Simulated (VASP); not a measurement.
Write the native input for VASP 6.6.1 that does the following.

```
Task                   : single point
Functional             : PBE
Potentials or basis    : VASP PAW PBE potentials, release 64 (B, P)
Cutoff                 : 520 eV
k mesh                 : 4 × 4 × 4
Occupations            : gaussian, width 0.1 eV
Spin                   : no spin polarisation
Dipole correction      : no
Further INCAR settings : ALGO = Normal; EDIFF = 1e-06; NBANDS = 26
```

The structure of BP lies in POSCAR:

```
BP
1.0
   -3.0564071300      3.0564071300      2.5219117600
    3.0564071300     -3.0564071300      2.5219117600
    3.0564071300      3.0564071300     -2.5219117600
B P
4 4
Direct
    0.5385858800      0.0385858800      0.2035503400
    0.8350355400      0.3350355400      0.7964496600
    0.0385858800      0.8350355400      0.5000000000
    0.3350355400      0.5385858800      0.5000000000
    0.6649644600      0.4614141200      0.5000000000
    0.9614141200      0.1649644600      0.5000000000
    0.1649644600      0.6649644600      0.2035503400
    0.4614141200      0.9614141200      0.7964496600
```

The cell was generated, and may not be a known phase.

One way to write it, as run:

INCAR

```
PREC     = Accurate       # precision mode
ENCUT    = 520            # plane-wave cutoff, eV
EDIFF    = 1E-6           # SCF threshold, eV
ISMEAR   = 0              # smearing method
SIGMA    = 0.1            # smearing width, eV
LREAL    = False          # projectors in reciprocal space
LASPH    = True           # aspherical terms in the spheres
NELM     = 60             # most SCF steps
ALGO     = Normal         # electronic algorithm
ISIF     = 2              # what is computed and relaxed
LWAVE    = False          # write WAVECAR
LCHARG   = False          # write CHGCAR
GGA      = PE             # functional
NBANDS   = 26             # bands
```

KPOINTS

```
regular mesh
0
Gamma
  4 4 4
```

Potentials or basis: VASP PAW PBE potentials, release 64 (B, P).

Run with:

```sh
$ cat potpaw_PBE.64/B/POTCAR potpaw_PBE.64/P/POTCAR > POTCAR
$ mpirun -np 1 vasp_std > vasp.out
```

Results of the run:

| Quantity | Value |
| --- | --- |
| Pressure | 20.4 GPa |
| Largest force | 0.333 eV/Å |
| Band gap on the k mesh | 0.91 eV (least direct gap 1.30 eV) |

Caveat: the stress differs along the axes, from 16 to 29 GPa.

It took 46 s on 1 thread of Oxide Virtual Turin-like Processor, with other jobs on the host, peak memory 0.19 GiB.
